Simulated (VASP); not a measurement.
# SnGe7 (P-43m) in VASP: single point with PBE

Aim: the single point of SnGe7 with PBE.

All numbers are computed with VASP 6.6.1; they aren't measurements. Logs are shortened: lines on timing, memory, paths and dates and some standing lists are left out, and cuts for length are marked.

## 1. The cell of the first run

Symmetry: P-43m, No. 215, cubic system. Conventional cell: a = 5.907 Å, b = 5.907 Å, c = 5.907 Å, α = 90.00°, β = 90.00°, γ = 90.00°. Within 3.5 Å of Sn (site symmetry -43m) lie 4 Ge at 2.65 Å. Within 3.3 Å of Ge (site symmetry -42m) lie 4 Ge at 2.53 Å. Ge (site symmetry 3m) has 3 Ge at 2.53 Å and 1 Sn at 2.65 Å within 3.3 Å.

## 2. Single point, PBE

INCAR

```
SYSTEM = SnGe7
PREC     = Accurate       ! precision mode
ENCUT    = 500            ! plane-wave cutoff, eV
EDIFF    = 1E-6           ! SCF threshold, eV
ISMEAR   = 0              ! smearing method
SIGMA    = 0.2            ! smearing width, eV
LREAL    = .FALSE.        ! projectors in reciprocal space
LASPH    = .TRUE.         ! aspherical terms in the spheres
NELM     = 120            ! most SCF steps
ALGO     = Normal         ! electronic algorithm
ISIF     = 2              ! what is computed and relaxed
LWAVE    = .FALSE.        ! write WAVECAR
LCHARG   = .TRUE.         ! write CHGCAR
GGA      = PE             ! functional
LELF     = .TRUE.         ! ELF
LVHAR    = .TRUE.       
NBANDS   = 66             ! bands
GGA_COMPAT= .FALSE.
```

KPOINTS

```
regular mesh
0
G
  3 3 3
  0 0 0
```

POSCAR

```
SnGe7
1.0
    5.9073669471      0.0000000000      0.0000000000
    0.0000000000      5.9073669471      0.0000000000
    0.0000000000      0.0000000000      5.9073669471
Sn Ge
1 7
Direct
    0.0000000000      0.0000000000      0.0000000000
    0.5000000000      0.5000000000      0.0000000000
    0.7409981833      0.2590018167      0.7409981833
    0.2590018167      0.7409981833      0.7409981833
    0.5000000000      0.0000000000      0.5000000000
    0.0000000000      0.5000000000      0.5000000000
    0.7409981833      0.7409981833      0.2590018167
    0.2590018167      0.2590018167      0.2590018167
```

Potentials or basis: VASP PAW PBE potentials, release 64 (Sn_d, Ge_d).

On the command line:

```sh
$ cat potpaw_PBE.64/Sn_d/POTCAR potpaw_PBE.64/Ge_d/POTCAR > POTCAR
$ mpirun -np 1 vasp_std > vasp.out
```

OUTCAR:

```text
SYSTEM = SnGe7
   PREC = Accurate
   ENCUT = 500
   EDIFF = 1E-6
   ISMEAR = 0
   LREAL = .FALSE.
   LASPH = .TRUE.
   NELM = 120
   ISIF = 2
   GGA = PE

 ion  position               nearest neighbor table
   1  0.000  0.000  0.000-   3 2.65   4 2.65   7 2.65   8 2.65
   2  0.500  0.500  0.000-   3 2.53   4 2.53   7 2.53   8 2.53
   3  0.741  0.259  0.741-   2 2.53   5 2.53   6 2.53   1 2.65
   4  0.259  0.741  0.741-   2 2.53   5 2.53   6 2.53   1 2.65
   5  0.500  0.000  0.500-   3 2.53   4 2.53   7 2.53   8 2.53
   6  0.000  0.500  0.500-   3 2.53   4 2.53   7 2.53   8 2.53
   7  0.741  0.741  0.259-   2 2.53   5 2.53   6 2.53   1 2.65
   8  0.259  0.259  0.259-   2 2.53   5 2.53   6 2.53   1 2.65

  LATTYP: Found a simple cubic cell.
 ALAT       =     5.9073669471

  Lattice vectors:

 A1 = (   5.9073669471,   0.0000000000,   0.0000000000)
 A2 = (   0.0000000000,   5.9073669471,   0.0000000000)
 A3 = (   0.0000000000,   0.0000000000,   5.9073669471)

Analysis of symmetry for initial positions (statically):
=====================================================================
 Subroutine PRICEL returns:
 Original cell was already a primitive cell.

 Routine SETGRP: Setting up the symmetry group for a
 simple cubic supercell.

 Subroutine GETGRP returns: Found 24 space group operations
 (whereof 24 operations were pure point group operations)
 out of a pool of 48 trial point group operations.

The static configuration has the point symmetry T_d .

Analysis of symmetry for dynamics (positions and initial velocities):
=====================================================================
 Subroutine PRICEL returns:
 Original cell was already a primitive cell.

 Routine SETGRP: Setting up the symmetry group for a
 simple cubic supercell.

 Subroutine GETGRP returns: Found 24 space group operations
 (whereof 24 operations were pure point group operations)
 out of a pool of 48 trial point group operations.

The dynamic configuration has the point symmetry T_d .

 Subroutine INISYM returns: Found 24 space group operations
 (whereof 24 operations are pure point group operations),
 and found     1 'primitive' translations

----------------------------------------------------------------------------------------

                                     Primitive cell

[... 85 lines left out ...]
   IBRION =     -1    ionic relax: 0-MD 1-quasi-New 2-CG
   NFREE  =      0    steps in history (QN), initial steepest desc. (CG)
   ISIF   =      2    stress and relaxation
   ISYM   =      2    0-nonsym 1-usesym 2-fastsym
   POTIM  = 0.5000    time-step for ionic-motion
   TEBEG  =    0.0;   TEEND  =   0.0 temperature during run
   PSTRESS=    0.0 pullay stress
   NELECT =     112.0000    total number of electrons
   NUPDOWN=      -1.0000    fix difference up-down
   EMIN   =  10.00;   EMAX   =-10.00  energy-range for DOS
   EFERMI =   0.00;   METHOD = LEGACY
   ISMEAR =     0;   SIGMA  =   0.20  broadening in eV -4-tet -1-fermi 0-gaus
   EFERMI_NEDOS =   21; number of points for ismear=-14 and -15
   IALGO  =     38    algorithm
   IMIX   =      4    mixing-type and parameters
     AMIX     =   0.40;   BMIX     =  1.00
     AMIX_MAG =   1.60;   BMIX_MAG =  1.00
  volume/ion in A,a.u.               =      25.77       173.90
  Fermi-wavevector in a.u.,A,eV,Ry     =   1.335837  2.524366 24.279069  1.784461
  Thomas-Fermi vector in A             =   2.464511
   LORBIT       =      0    0 simple, 1 ext, 2 COOP (PROOUT), +10 PAW based schemes
   GGA     = PE    functional components
   LHFCALC =     F    Hartree Fock is set to
   AEXX    =    0.0000 exact exchange contribution
   IVDW    =     0    specifies the selected vdW correction
   LEPSILON=     F    determine dielectric tensor
   LRPA    =     F    only Hartree local field effects (RPA)
 non-spin polarized calculation
 Gauss-broadening in eV      SIGMA  =   0.20
  energy-cutoff  :      500.00
  volume of cell :      206.15
 maximum number of plane-waves:      5257
 NGX is ok and might be reduce to    48

 number of electron     112.0000029 magnetization

 Free energy of the ion-electron system (eV)
  ---------------------------------------------------
  ext. energy  EPLUGINS =         0.00000000
  ---------------------------------------------------
  free energy    TOTEN  =       -35.06771423 eV

  energy without entropy =      -35.03723738  energy(sigma->0) =      -35.05247580

 E-fermi :   4.3926     XC(G=0):  -9.4350

 val. band max:        3.8880676095   @ k =   0.3333   0.3333   0.0000
 cond. band min:       4.5071472028   @ k =   0.0000   0.0000   0.0000
 fundamental gap:      0.6190795933
 Fermi energy:         4.3925746829

 k-point     1 :       0.0000    0.0000    0.0000
  band No.  band energies     occupation
      1     -20.3065      2.00000
      2     -20.3065      2.00000
      3     -20.3065      2.00000
      4     -20.2849      2.00000
      5     -20.2849      2.00000
      6     -20.2849      2.00000
[... 265 lines left out ...]
     65       8.2296      0.00000
     66       9.0115      0.00000

------------------------ aborting loop because EDIFF is reached ----------------------------------------

  FORCE on cell =-STRESS in cart. coord.  units (eV):
  Direction    XX          YY          ZZ          XY          YZ          ZX
  --------------------------------------------------------------------------------------
  -------------------------------------------------------------------------------------
  Total       -0.7436760     -0.7436760     -0.7436760      0.0000000     -0.0000000      0.0000000
  in kB       -5.7797961     -5.7797961     -5.7797961      0.0000000     -0.0000000      0.0000000
  external PRESSURE =      -5.7797961 kB  Pullay stress =       0.0000000 kB

 VOLUME and BASIS-vectors are now :
 -----------------------------------------------------------------------------
  energy-cutoff  :      500.00
  volume of cell :      206.15
      direct lattice vectors                 reciprocal lattice vectors
     5.907366947  0.000000000  0.000000000     0.169280156  0.000000000  0.000000000
     0.000000000  5.907366947  0.000000000     0.000000000  0.169280156  0.000000000
     0.000000000  0.000000000  5.907366947     0.000000000  0.000000000  0.169280156

 POSITION                                       TOTAL-FORCE (eV/Angst)
 -----------------------------------------------------------------------------------
      0.00000      0.00000      0.00000         0.000000     -0.000000      0.000000
      2.95368      2.95368      0.00000        -0.000000     -0.000000      0.000000
      4.37735      1.53002      4.37735         0.041593     -0.041593      0.041593
      1.53002      4.37735      4.37735        -0.041593      0.041593      0.041593
      2.95368      0.00000      2.95368         0.000000     -0.000000      0.000000
      0.00000      2.95368      2.95368        -0.000000     -0.000000      0.000000
      4.37735      4.37735      1.53002         0.041593      0.041593     -0.041593
      1.53002      1.53002      1.53002        -0.041593     -0.041593     -0.041593
 -----------------------------------------------------------------------------------
    total drift:                                0.000000      0.000000      0.000000

  FREE ENERGIE OF THE ION-ELECTRON SYSTEM (eV)
  ---------------------------------------------------
  free  energy   TOTEN  =       -35.0677142254 eV

  energy  without entropy=      -35.0372373769  energy(sigma->0) =      -35.05247580
```

stdout:

```text
POSCAR found type information on POSCAR SnGe
 POSCAR found :  2 types and       8 ions
 scaLAPACK will be used
 LDA part: xc-table for (Slater+PW92), standard interpolation
 POSCAR, INCAR and KPOINTS ok, starting setup
 FFT: planning ... GRIDC
 FFT: planning ... GRID_SOFT
 FFT: planning ... GRID
 WAVECAR not read
 entering main loop
```

Wall time 99 s (1 thread of Intel Xeon (Emerald Rapids), shared host); peak memory 0.33 GiB.

Results:

```
Free energy            : -35.0677 eV
Pressure               : -0.6 GPa
Largest force          : 0.072 eV/Å
Band gap on the k mesh : zero (filled and empty bands touch)
```

Forces on the atoms (eV/Å):
```
Sn   0.000  0.000  0.000
Ge   0.000  0.000  0.000
Ge   0.042 -0.042  0.042
Ge  -0.042  0.042  0.042
Ge   0.000  0.000  0.000
Ge   0.000  0.000  0.000
Ge   0.042  0.042 -0.042
Ge  -0.042 -0.042 -0.042
```

Caveat: semilocal functionals underestimate gaps, and a narrow one can read as zero; spin-orbit coupling is left out, which moves the levels of the heavy elements.

The gap in the log of VASP goes by the Fermi energy; the results here count the filled bands.